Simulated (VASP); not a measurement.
# O in VASP: single point with r2SCAN

Aim: the single point of O with r2SCAN.

Program: VASP 6.6.1. These are calculated values, not measurements. Logs are shortened: lines on timing, memory, paths and dates and some standing lists are left out, and cuts for length are marked.

## 1. The cell of the first run

The typed cell holds 4 atoms: a = 3.925 Å, b = 3.445 Å, c = 2.377 Å, α = 89.36°, β = 73.48°, γ = 63.66°.

## 2. Single point, r2SCAN

POSCAR

```
O
1.0
   -1.1287514400      1.1518863900      3.5782992800
    2.4338881800      0.0189750400      2.4380032800
    0.0324178100      2.3765208800     -0.0134437700
O
4
Direct
   -0.0220514067     -0.0098573258      0.7561694851
    0.1403046436      0.2112367528      0.6805649883
    0.4105998304      0.5424471492      1.0670726614
    0.5730199327      0.7634534238     -0.0084181348
```

INCAR.step1

```
PREC = Accurate ; ENCUT = 660
ISMEAR = -1 ; SIGMA = 0.1
LREAL = False ; LASPH = True
NELM = 120 ; NBANDS = 20
GGA = PE ; ALGO = Normal
EDIFF = 1E-5 ; LWAVE = True
LCHARG = False ; GGA_COMPAT = False
```

INCAR.step2

```
PREC = Accurate ; ENCUT = 660
EDIFF = 1E-6 ; ISMEAR = -1
SIGMA = 0.1 ; LREAL = False
LASPH = True ; NELM = 120
ALGO = Normal ; ISIF = 2
LWAVE = False ; LCHARG = False
METAGGA = R2SCAN ; LMIXTAU = True
NBANDS = 20 ; ISTART = 1
GGA_COMPAT = False
```

KPOINTS

```
Automatic mesh
0
Gamma
  5 6 8
  0 0.5 0.5
```

Potentials or basis: VASP PAW PBE potentials, release 64 (O).

Started as:

```console
$ cat potpaw_PBE.64/O/POTCAR > POTCAR
$ cp INCAR.step1 INCAR
$ mpirun -np 1 vasp_std > vasp.out
$ cp INCAR.step2 INCAR
$ mpirun -np 1 vasp_std > vasp.out
```

OUTCAR:

```text
PREC = Accurate
   ENCUT = 660
   EDIFF = 1E-6
   ISMEAR = -1
   LREAL = False
   LASPH = True
   NELM = 120
   ISIF = 2
   METAGGA = R2SCAN
   ISTART = 1

 ion  position               nearest neighbor table
   1  0.978  0.990  0.756-   2 1.18
   2  0.140  0.211  0.681-   1 1.18
   3  0.411  0.542  0.067-   4 1.18
   4  0.573  0.763  0.992-   3 1.18

  Warning from LATTYP: Got some problem with cell dimensions!
  Tried to take original basis but could not verify dimensions!
  LATTYP: Found a triclinic cell.
 ALAT       =     3.9751878000
 B/A-ratio  =     0.8666259680
 C/A-ratio  =     0.5979038260
 COS(alpha) =     0.0111406746
 COS(beta)  =     0.3267856193
 COS(gamma) =     0.4352647218

  Lattice vectors:

 A1 = (  -3.5950574300,  -1.2436095300,   1.1537397700)
 A2 = (  -2.4338881800,  -0.0189750400,  -2.4380032800)
 A3 = (  -0.0324178100,  -2.3765208800,   0.0134437700)

Analysis of symmetry for initial positions (statically):
=====================================================================
 Subroutine PRICEL returns:
 Original cell was already a primitive cell.

 Routine SETGRP: Setting up the symmetry group for a
 triclinic supercell.

 Subroutine GETGRP returns: Found  1 space group operations
 (whereof  1 operations were pure point group operations)
 out of a pool of  2 trial point group operations.

The static configuration has the point symmetry C_1 .

Analysis of symmetry for dynamics (positions and initial velocities):
=====================================================================
 Subroutine PRICEL returns:
 Original cell was already a primitive cell.

 Routine SETGRP: Setting up the symmetry group for a
 triclinic supercell.

 Subroutine GETGRP returns: Found  1 space group operations
 (whereof  1 operations were pure point group operations)
 out of a pool of  2 trial point group operations.

The dynamic configuration has the point symmetry C_1 .

 Subroutine INISYM returns: Found  1 space group operations
 (whereof  1 operations are pure point group operations),
 and found     1 'primitive' translations

----------------------------------------------------------------------------------------

                                     Primitive cell

  volume of cell :      27.3643

  direct lattice vectors                    reciprocal lattice vectors
    -1.128751440  1.151886390  3.578299280    -0.211743702  0.004083982  0.211354515
     2.433888180  0.018975040  2.438003280     0.311332094 -0.003684578  0.099393801
     0.032417810  2.376520880 -0.013443770     0.100145196  0.418833110 -0.103235950

  length of vectors
     3.924939210  3.445000975  2.376779995     0.299203618  0.326833867  0.442840712

  position of ions in fractional coordinates (direct lattice)
     0.977948593  0.990142674  0.756169485
     0.140304644  0.211236753  0.680564988
     0.410599830  0.542447149  0.067072661
     0.573019933  0.763453424  0.991581865

  ion indices of the primitive-cell ions
   primitive index   ion index
                 1           1
                 2           2
                 3           3
                 4           4

----------------------------------------------------------------------------------------

 KPOINTS: Automatic mesh

Automatic generation of k-mesh.
 Grid dimensions read from file:
 generate k-points for:    5    6    8

 Generating k-lattice:

  Cartesian coordinates                     Fractional coordinates (reciprocal lattice)
    -0.042348740  0.000816796  0.042270903     0.200000000 -0.000000000  0.000000000
     0.051888682 -0.000614096  0.016565633    -0.000000000  0.166666667 -0.000000000
     0.012518150  0.052354139 -0.012904494     0.000000000  0.000000000  0.125000000

  Length of vectors
     0.059840724  0.054472311  0.055355089

  Shift w.r.t. Gamma in fractional coordinates (k-lattice)
     0.000000000  0.500000000  0.500000000

 Subroutine IBZKPT returns following result:
 ===========================================

 Found    120 irreducible k-points:

 Following reciprocal coordinates:
            Coordinates               Weight
 -0.000000  0.083333  0.062500      2.000000
  0.200000  0.083333  0.062500      2.000000
  0.400000  0.083333  0.062500      2.000000
 -0.400000  0.083333  0.062500      2.000000
 -0.200000  0.083333  0.062500      2.000000
 -0.000000  0.250000  0.062500      2.000000
[... 16 lines left out ...]
  0.400000 -0.250000  0.062500      2.000000
 -0.400000 -0.250000  0.062500      2.000000
 [... further k-points ...]
   k-points           NKPTS =    120   k-points in BZ     NKDIM =    120   number of bands    NBANDS=     20
   number of dos      NEDOS =    301   number of ions     NIONS =      4
   total plane-waves  NPLWV =  21600
   dimension x,y,z NGX =    36 NGY =   30 NGZ =   20
   dimension x,y,z NGXF=    72 NGYF=   60 NGZF=   40
   ions per type =               4
   NGX,Y,Z   is equivalent  to a cutoff of  15.25, 14.48, 13.99 a.u.
   NGXF,Y,Z  is equivalent  to a cutoff of  30.50, 28.95, 27.98 a.u.
 SYSTEM =  unknown system
   PREC   = accura    normal or accurate (medium, high low for compatibility)
   ISTART =      1    job   : 0-new  1-cont  2-samecut
   ICHARG =      0    charge: 1-file 2-atom 10-const
   ISPIN  =      1    spin polarized calculation?
   LNONCOLLINEAR =      F non collinear calculations
   LSORBIT =      F    spin-orbit coupling
   LASPH  =      T    aspherical Exc in radial PAW
   ENCUT  =  660.0 eV  48.51 Ry    6.96 a.u.   8.22  7.22  4.98*2*pi/ulx,y,z
   NELM   =    120;   NELMIN=  2; NELMDL=  0     # of ELM steps
   EDIFF  = 0.1E-05   stopping-criterion for ELM
   LREAL  =      F    real-space projection
   EDIFFG = 0.1E-04   stopping-criterion for IOM
   NSW    =      0    number of steps for IOM
   IBRION =     -1    ionic relax: 0-MD 1-quasi-New 2-CG
   NFREE  =      0    steps in history (QN), initial steepest desc. (CG)
   ISIF   =      2    stress and relaxation
   ISYM   =      2    0-nonsym 1-usesym 2-fastsym
   POTIM  = 0.5000    time-step for ionic-motion
   TEBEG  =    0.0;   TEEND  =   0.0 temperature during run
   PSTRESS=    0.0 pullay stress
   NELECT =      24.0000    total number of electrons
   NUPDOWN=      -1.0000    fix difference up-down
   EMIN   =  10.00;   EMAX   =-10.00  energy-range for DOS
   EFERMI =   0.00;   METHOD = LEGACY
   ISMEAR =    -1;   SIGMA  =   0.10  broadening in eV -4-tet -1-fermi 0-gaus
   EFERMI_NEDOS =   21; number of points for ismear=-14 and -15
   IALGO  =     38    algorithm
   IMIX   =      4    mixing-type and parameters
     AMIX     =   0.40;   BMIX     =  1.00
     AMIX_MAG =   1.60;   BMIX_MAG =  1.00
  volume/ion in A,a.u.               =       6.84        46.17
  Fermi-wavevector in a.u.,A,eV,Ry     =   1.567053  2.961301 33.411223  2.455656
  Thomas-Fermi vector in A             =   2.669290
   LORBIT       =      0    0 simple, 1 ext, 2 COOP (PROOUT), +10 PAW based schemes
   METAGGA = R2SCAN    functional components
   LHFCALC =     F    Hartree Fock is set to
   AEXX    =    0.0000 exact exchange contribution
   IVDW    =     0    specifies the selected vdW correction
   LEPSILON=     F    determine dielectric tensor
   LRPA    =     F    only Hartree local field effects (RPA)
 non-spin polarized calculation
  energy-cutoff  :      660.00
  volume of cell :       27.36
 maximum number of plane-waves:      1074
 NGX is ok and might be reduce to    36

 number of electron      24.0000000 magnetization

 Free energy of the ion-electron system (eV)
  ---------------------------------------------------
  ext. energy  EPLUGINS =         0.00000000
  ---------------------------------------------------
  free energy    TOTEN  =       -20.45892025 eV

  energy without entropy =      -20.41610805  energy(sigma->0) =      -20.43751415

 E-fermi :   5.2481     XC(G=0): -13.1529

 val. band max:        5.2467617830   @ k =  -0.2000  -0.0833   0.4375
 cond. band min:       5.2570838837   @ k =   0.2000   0.2500   0.0625
 fundamental gap:      0.0103221006
 Fermi energy:         5.2480804494

 k-point     1 :      -0.0000    0.0833    0.0625
  band No.  band energies     occupation
      1     -26.4529      2.00000
      2     -23.5887      2.00000
      3     -10.8857      2.00000
      4     -10.1424      2.00000
      5      -7.0625      2.00000
      6      -6.3800      2.00000
[... 12 lines left out ...]
     19      25.1560      0.00000
     20      26.7296      0.00000

 k-point     2 :       0.2000    0.0833    0.0625
  band No.  band energies     occupation
      1     -26.4387      2.00000
      2     -23.5860      2.00000
      3     -11.5165      2.00000
      4      -9.8771      2.00000
      5      -6.6127      2.00000
      6      -6.1382      2.00000
[... 12 lines left out ...]
     19      24.5912      0.00000
     20      26.3419      0.00000

 k-point     3 :       0.4000    0.0833    0.0625
  band No.  band energies     occupation
      1     -26.0623      2.00000
      2     -24.1037      2.00000
      3     -12.0606      2.00000
      4      -9.9275      2.00000
      5      -5.9226      2.00000
      6      -4.6679      2.00000
[... 12 lines left out ...]
     19      24.5233      0.00000
     20      25.5904      0.00000

 k-point     4 :      -0.4000    0.0833    0.0625
  band No.  band energies     occupation
      1     -25.7122      2.00000
      2     -24.5540      2.00000
      3     -12.0293      2.00000
      4     -10.0223      2.00000
      5      -5.6393      2.00000
      6      -4.0649      2.00000
[... 429 lines left out ...]
 k-point    23 :       0.4000   -0.2500    0.0625
  band No.  band energies     occupation
      1     -25.7253      2.00000
      2     -24.4358      2.00000
      3     -13.1740      2.00000
      4      -8.6888      2.00000
      5      -6.5410      2.00000
      6      -3.5117      2.00000
[... 12 lines left out ...]
     19      24.2994      0.00000
     20      25.4199      0.00000

 k-point    24 :      -0.4000   -0.2500    0.0625
  band No.  band energies     occupation
      1     -26.1251      2.00000
      2     -23.8814      2.00000
      3     -13.3954      2.00000
      4      -8.5562      2.00000
      5      -6.8889      2.00000
      6      -3.0833      2.00000
[... 12 lines left out ...]
     19      24.0142      0.00000
     20      24.7952      0.00000

 [... further k-points ...]

------------------------ aborting loop because EDIFF is reached ----------------------------------------

  FORCE on cell =-STRESS in cart. coord.  units (eV):
  Direction    XX          YY          ZZ          XY          YZ          ZX
  --------------------------------------------------------------------------------------
  -------------------------------------------------------------------------------------
  Total       11.7999706      7.9098028     19.0327991      0.5036227     -0.6488603      1.3902897
  in kB      690.8869169    463.1180420   1114.3681928     29.4870535    -37.9906963     81.4013039
  external PRESSURE =     756.1243839 kB  Pullay stress =       0.0000000 kB

 VOLUME and BASIS-vectors are now :
 -----------------------------------------------------------------------------
  energy-cutoff  :      660.00
  volume of cell :       27.36
      direct lattice vectors                 reciprocal lattice vectors
    -1.128751440  1.151886390  3.578299280    -0.211743702  0.004083982  0.211354515
     2.433888180  0.018975040  2.438003280     0.311332094 -0.003684578  0.099393801
     0.032417810  2.376520880 -0.013443770     0.100145196  0.418833110 -0.103235950

 POSITION                                       TOTAL-FORCE (eV/Angst)
 -----------------------------------------------------------------------------------
      1.33055      2.94233      5.90320        -0.558731     -0.009434     -1.844938
      0.37782      1.78300      1.00790         0.597034      0.028243      1.836141
      0.85896      0.64266      2.79084        -0.601530     -0.026182     -1.841059
      1.24351      3.03106      3.89841         0.563226      0.007373      1.849855
 -----------------------------------------------------------------------------------
    total drift:                                0.000283      0.000027      0.000581

  FREE ENERGIE OF THE ION-ELECTRON SYSTEM (eV)
  ---------------------------------------------------
  free  energy   TOTEN  =       -20.4589202536 eV

  energy  without entropy=      -20.4161080550  energy(sigma->0) =      -20.43751415
```

Wall time 3.2 min (1 thread of Intel Xeon (Emerald Rapids), shared host); peak memory 0.2 GiB.

What came out:

```
Free energy            : -20.4589 eV
Pressure               : 75.6 GPa
Largest force          : 1.937 eV/Å
Band gap on the k mesh : zero (bands 12 and 13 overlap by 1.09 eV)
```

Forces in eV/Å, atoms in the order of the input:
```
O   -0.559 -0.009 -1.845
O    0.597  0.028  1.836
O   -0.602 -0.026 -1.841
O    0.563  0.007  1.850
```

Caveat: the k points lie up to 0.37 Å⁻¹ apart, too coarse for converged energies and pressures of a metal; the standard files for N, O and F lose accuracy on very short bonds; spin is off for a triplet molecule; the PAW data sets were made with another functional, which shifts forces and pressure a little.
